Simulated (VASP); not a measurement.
Crystal: PbS.

```
Pb S
1.0
     4.08970    0.00000    0.00000
    -2.04485    3.54178    0.00000
     0.00000    0.00000    3.78817
Pb S
1 1
Direct
  0.00000 0.00000 0.00000
  0.66667 0.33333 0.50000
```

Base run:

```yaml
Program: VASP 6.6.1
Functional: PBEsol
Potentials_or_basis: VASP PAW PBE potentials, release 64 (Pb_d, S)
Cutoff: 500 eV
k_mesh: 5 × 5 × 5
Occupations: gaussian, width 0.01 eV
Spin: no spin polarisation
```

Its results: band gap on the k mesh 0.91 eV (least direct gap 2.09 eV); pressure -2.8 GPa.

**Question.** The run is repeated on the same cell with these changes: k mesh from 5 × 5 × 5 to 2 × 2 × 2. What comes out?

**Answer.** Band gap on the k mesh 0.59 eV; pressure -2.5 GPa.

Caveats: some runs use coarse meshes; the PAW data sets were made with another functional, which shifts forces and pressure a little; spin-orbit coupling is left out, which moves the levels of the heavy elements.

A k mesh can miss the band edges.

Timing: of two timed runs behind this (PBEsol single point; inputs of 2 atoms), the shorter took 4.4 s of wall time and the longer 9.3 s, on one MPI rank of Intel Xeon Platinum 8488C (Sapphire Rapids). Launch command: `mpirun -np 1 vasp_std > vasp.out`. The hosts were shared with other jobs, which can slow a run.
